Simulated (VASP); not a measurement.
# TeWO in VASP: a series of runs

The runs below take TeWO through single point, with r2SCAN.

Everything below comes from runs of VASP 6.6.1. Logs are shortened: lines on timing, memory, paths and dates and some standing lists are left out, and cuts for length are marked.

### Step 1. The cell of the first run

The cell holds a slab with vacuum, 3 atoms: a = 3.173 Å, b = 3.173 Å, c = 30.645 Å, α = 90.00°, β = 90.00°, γ = 120.00°.

### Step 2. Single point, r2SCAN

POSCAR

```
TeWO
1.0
    3.1729585529      0.0000000000      0.0000000000
   -1.5864792765      2.7478627119      0.0000000000
    0.0000000000      0.0000000000     30.6454919224
W O Te
1 1 1
Direct
    0.3333333333      0.6666666667      0.3033886554
    0.6666666667      0.3333333333      0.3381098382
    0.6666666667      0.3333333333      0.2395446324
```

INCAR.step1

```
PREC = Accurate
ENCUT = 520
ISMEAR = 0
SIGMA = 0.01
LREAL = F
LASPH = T
NELM = 100
LDIPOL = T
IDIPOL = 3
DIPOL = 0.5 0.5 0.294
NBANDS = 20
GGA = PE
ALGO = Normal
EDIFF = 1E-4
LWAVE = T
LCHARG = F
```

INCAR.step2

```
PREC = Accurate
ENCUT = 520
EDIFF = 1E-7
ISMEAR = 0
SIGMA = 0.01
LREAL = F
LASPH = T
NELM = 100
ALGO = Normal
ISIF = 2
LWAVE = F
LCHARG = F
LDIPOL = T
IDIPOL = 3
DIPOL = 0.5 0.5 0.294
METAGGA = R2SCAN
LMIXTAU = T
NBANDS = 20
ISTART = 1
```

KPOINTS

```
Automatic mesh
0
Gamma
  12 12 1
```

Potentials or basis: VASP PAW PBE potentials, release 64 (W_sv, O, Te).

Launch:

```
> cat potpaw_PBE.64/W_sv/POTCAR potpaw_PBE.64/O/POTCAR potpaw_PBE.64/Te/POTCAR > POTCAR
> cp INCAR.step1 INCAR
> mpirun -np 1 vasp_std > vasp.out
> cp INCAR.step2 INCAR
> mpirun -np 1 vasp_std > vasp.out
```

OUTCAR:

```text
PREC = Accurate
   ENCUT = 520
   EDIFF = 1E-7
   ISMEAR = 0
   LREAL = F
   LASPH = T
   NELM = 100
   ISIF = 2
   METAGGA = R2SCAN
   ISTART = 1

 ion  position               nearest neighbor table
   1  0.333  0.667  0.303-   2 2.12   2 2.12   2 2.12   3 2.68   3 2.68   3 2.68
   2  0.667  0.333  0.338-   1 2.12   1 2.12   1 2.12
   3  0.667  0.333  0.240-   1 2.68   1 2.68   1 2.68

  LATTYP: Found a hexagonal cell.
 ALAT       =     3.1729585529
 C/A-ratio  =     9.6583335116

  Lattice vectors:

 A1 = (   3.1729585529,   0.0000000000,   0.0000000000)
 A2 = (  -1.5864792765,   2.7478627119,   0.0000000000)
 A3 = (   0.0000000000,   0.0000000000,  30.6454919224)

Analysis of symmetry for initial positions (statically):
=====================================================================
 Subroutine PRICEL returns:
 Original cell was already a primitive cell.

 Routine SETGRP: Setting up the symmetry group for a
 hexagonal supercell.

 Subroutine GETGRP returns: Found  6 space group operations
 (whereof  6 operations were pure point group operations)
 out of a pool of 24 trial point group operations.

The static configuration has the point symmetry C_3v.

Analysis of symmetry for dynamics (positions and initial velocities):
=====================================================================
 Subroutine PRICEL returns:
 Original cell was already a primitive cell.

 Routine SETGRP: Setting up the symmetry group for a
 hexagonal supercell.

 Subroutine GETGRP returns: Found  6 space group operations
 (whereof  6 operations were pure point group operations)
 out of a pool of 24 trial point group operations.

The dynamic configuration has the point symmetry C_3v.

 Subroutine INISYM returns: Found  6 space group operations
 (whereof  6 operations are pure point group operations),
 and found     1 'primitive' translations

----------------------------------------------------------------------------------------

                                     Primitive cell

  volume of cell :     267.1936

  direct lattice vectors                    reciprocal lattice vectors
     3.172958553  0.000000000  0.000000000     0.315163272  0.181959600  0.000000000
    -1.586479276  2.747862712  0.000000000     0.000000000  0.363919200  0.000000000
     0.000000000  0.000000000 30.645491922     0.000000000  0.000000000  0.032631227

[... 81 lines left out ...]
   EDIFFG = 0.1E-05   stopping-criterion for IOM
   NSW    =      0    number of steps for IOM
   IBRION =     -1    ionic relax: 0-MD 1-quasi-New 2-CG
   NFREE  =      0    steps in history (QN), initial steepest desc. (CG)
   ISIF   =      2    stress and relaxation
   ISYM   =      2    0-nonsym 1-usesym 2-fastsym
   POTIM  = 0.5000    time-step for ionic-motion
   TEBEG  =    0.0;   TEEND  =   0.0 temperature during run
   PSTRESS=    0.0 pullay stress
   NELECT =      26.0000    total number of electrons
   NUPDOWN=      -1.0000    fix difference up-down
   EMIN   =  10.00;   EMAX   =-10.00  energy-range for DOS
   EFERMI =   0.00;   METHOD = LEGACY
   ISMEAR =     0;   SIGMA  =   0.01  broadening in eV -4-tet -1-fermi 0-gaus
   EFERMI_NEDOS =   21; number of points for ismear=-14 and -15
   IALGO  =     38    algorithm
   IMIX   =      4    mixing-type and parameters
     AMIX     =   0.40;   BMIX     =  1.00
     AMIX_MAG =   1.60;   BMIX_MAG =  1.00
  volume/ion in A,a.u.               =      89.06       601.04
  Fermi-wavevector in a.u.,A,eV,Ry     =   0.752992  1.422949  7.714470  0.566998
  Thomas-Fermi vector in A             =   1.850330
   LORBIT       =      0    0 simple, 1 ext, 2 COOP (PROOUT), +10 PAW based schemes
   METAGGA = R2SCAN    functional components
   LHFCALC =     F    Hartree Fock is set to
   AEXX    =    0.0000 exact exchange contribution
   IVDW    =     0    specifies the selected vdW correction
   LEPSILON=     F    determine dielectric tensor
   LRPA    =     F    only Hartree local field effects (RPA)
 non-spin polarized calculation
 Gauss-broadening in eV      SIGMA  =   0.01
  energy-cutoff  :      520.00
  volume of cell :      267.19
 maximum number of plane-waves:      7230
 NGX is ok and might be reduce to    24
   NGX = 11   NGY = 11   NGZ =113

 number of electron      25.9999997 magnetization

 dipolmoment           0.000000      0.000000      0.125132 electrons x Angstroem

 Free energy of the ion-electron system (eV)
  ---------------------------------------------------
  ext. energy  EPLUGINS =         0.00000000
  ---------------------------------------------------
  free energy    TOTEN  =       -84.55280917 eV

  energy without entropy =      -84.55280917  energy(sigma->0) =      -84.55280917

 E-fermi :  -2.0836     XC(G=0):  -2.5401

 val. band max:       -2.1602497488   @ k =   0.0000   0.0000   0.0000
 cond. band min:      -1.3039338766   @ k =   0.4167   0.0000   0.0000
 fundamental gap:      0.8563158722
 Fermi energy:        -2.0836476669

 k-point     1 :       0.0000    0.0000    0.0000
  band No.  band energies     occupation
      1     -79.2067      2.00000
      2     -42.8737      2.00000
      3     -42.5384      2.00000
      4     -42.5384      2.00000
      5     -22.7469      2.00000
      6     -17.5936      2.00000
[... 426 lines left out ...]
     19       5.5889      0.00000
     20       7.3998      0.00000

------------------------ aborting loop because EDIFF is reached ----------------------------------------

 vacuum level on the upper side and lower side of the slab       (xc-potential included)         1.279        -1.275

  FORCE on cell =-STRESS in cart. coord.  units (eV):
  Direction    XX          YY          ZZ          XY          YZ          ZX
  --------------------------------------------------------------------------------------
  -------------------------------------------------------------------------------------
  Total        0.2978844      0.2978844      0.1732128     -0.0000000      0.0000000      0.0000000
  in kB        1.7862094      1.7862094      1.0386388     -0.0000000      0.0000000      0.0000000
  external PRESSURE =       1.5370192 kB  Pullay stress =       0.0000000 kB

 VOLUME and BASIS-vectors are now :
 -----------------------------------------------------------------------------
  energy-cutoff  :      520.00
  volume of cell :      267.19
      direct lattice vectors                 reciprocal lattice vectors
     3.172958553  0.000000000  0.000000000     0.315163272  0.181959600  0.000000000
    -1.586479276  2.747862712  0.000000000     0.000000000  0.363919200  0.000000000
     0.000000000  0.000000000 30.645491922     0.000000000  0.000000000  0.032631227

 POSITION                                       TOTAL-FORCE (eV/Angst)
 -----------------------------------------------------------------------------------
     -0.00000      1.83191      9.29749        -0.000000      0.000000     -0.097261
      1.58648      0.91595     10.36154         0.000000     -0.000000      0.128502
      1.58648      0.91595      7.34096         0.000000      0.000000     -0.031241
 -----------------------------------------------------------------------------------
    total drift:                                0.000000     -0.000000     -0.005343

  FREE ENERGIE OF THE ION-ELECTRON SYSTEM (eV)
  ---------------------------------------------------
  free  energy   TOTEN  =       -84.5528091711 eV

  energy  without entropy=      -84.5528091711  energy(sigma->0) =      -84.55280917

 vacuum level on the upper side and lower side of the slab         3.879         1.283
```

It took 8.3 min on 1 thread of AMD EPYC 9R45 (Zen 5), shared host; peak memory 0.43 GiB.

What came out:

```
Free energy            : -84.5528 eV
Largest force          : 0.129 eV/Å
Band gap on the k mesh : 0.86 eV, indirect (least direct gap 1.86 eV)
```

Forces in eV/Å, atoms in the order of the input:
```
W    0.000  0.000 -0.097
O    0.000  0.000  0.129
Te   0.000  0.000 -0.031
```

Caveat: the PAW data sets were made with another functional, which shifts forces and pressure a little; spin-orbit coupling is left out, which moves the levels of the heavy elements.

### Step 3. Single point, r2SCAN (strain +2.0%)

POSCAR

```
TeWO
1.0
    3.2364177239      0.0000000000      0.0000000000
   -1.6182088620      2.8028199662      0.0000000000
    0.0000000000      0.0000000000     30.6454919224
W O Te
1 1 1
Direct
    0.3333333333      0.6666666667      0.3033553235
    0.6666666667      0.3333333333      0.3373416327
    0.6666666667      0.3333333333      0.2403461697
```

INCAR.step1

```
SYSTEM = TeWO
ALGO = Normal ; DIPOL = 0.5 0.5 0.294
EDIFF = 1E-4 ; ENCUT = 520
GGA = PE ; IDIPOL = 3
ISMEAR = 0 ; LASPH = .TRUE.
LCHARG = .FALSE. ; LDIPOL = .TRUE.
LREAL = .FALSE. ; LWAVE = .TRUE.
NBANDS = 20 ; NELM = 60
PREC = Accurate ; SIGMA = 0.01
```

INCAR.step2

```
SYSTEM = TeWO
ALGO = Normal ; DIPOL = 0.5 0.5 0.294
EDIFF = 1E-6 ; ENCUT = 520
IDIPOL = 3 ; ISIF = 2
ISMEAR = 0 ; ISTART = 1
LASPH = .TRUE. ; LCHARG = .TRUE.
LDIPOL = .TRUE. ; LELF = .TRUE.
LMIXTAU = .TRUE. ; LREAL = .FALSE.
LVACPOTAV = .TRUE. ; LVHAR = .TRUE.
LWAVE = .FALSE. ; METAGGA = R2SCAN
NBANDS = 20 ; NELM = 60
PREC = Accurate ; SIGMA = 0.01
```

KPOINTS

```
k-points
0
G
  12 12 1
  0 0 0
```

Potentials or basis: VASP PAW PBE potentials, release 64 (W_sv, O, Te).

Launch:

```
> cat potpaw_PBE.64/W_sv/POTCAR potpaw_PBE.64/O/POTCAR potpaw_PBE.64/Te/POTCAR > POTCAR
> cp INCAR.step1 INCAR
> mpirun -np 1 vasp_std > vasp.out
> cp INCAR.step2 INCAR
> mpirun -np 1 vasp_std > vasp.out
```

Wall time 6.4 min (1 thread of AMD EPYC 9R45 (Zen 5), shared host); peak memory 0.44 GiB.

It converged, with:

```yaml
Free_energy: -84.5200 eV
Largest_force: 0.115 eV/Å
Band_gap_on_the_k_mesh: 0.65 eV, indirect (least direct gap 1.81 eV)
```

Forces on the atoms (eV/Å):
```
W    0.000  0.000 -0.086
O    0.000  0.000  0.115
Te   0.000  0.000 -0.030
```

Levels at points of the mesh, in eV from the valence-band top:
```csv
k point,band 9,band 10,band 11,band 12,band 13,band 14,band 15,band 16,band 17,band 18
"(0.00, 0.00, 0.00)",-5.83,-4.46,-1.51,-1.51,0.00,2.12,2.12,2.68,3.59,3.76
"(0.50, 0.00, 0.00)",-5.48,-5.18,-3.29,-1.97,-1.32,0.80,1.89,2.46,3.78,4.91
```

Caveat: the cell differs from its parent crystal (strain +2.0%); the PAW data sets were made with another functional, which shifts forces and pressure a little; spin-orbit coupling is left out, which moves the levels of the heavy elements.
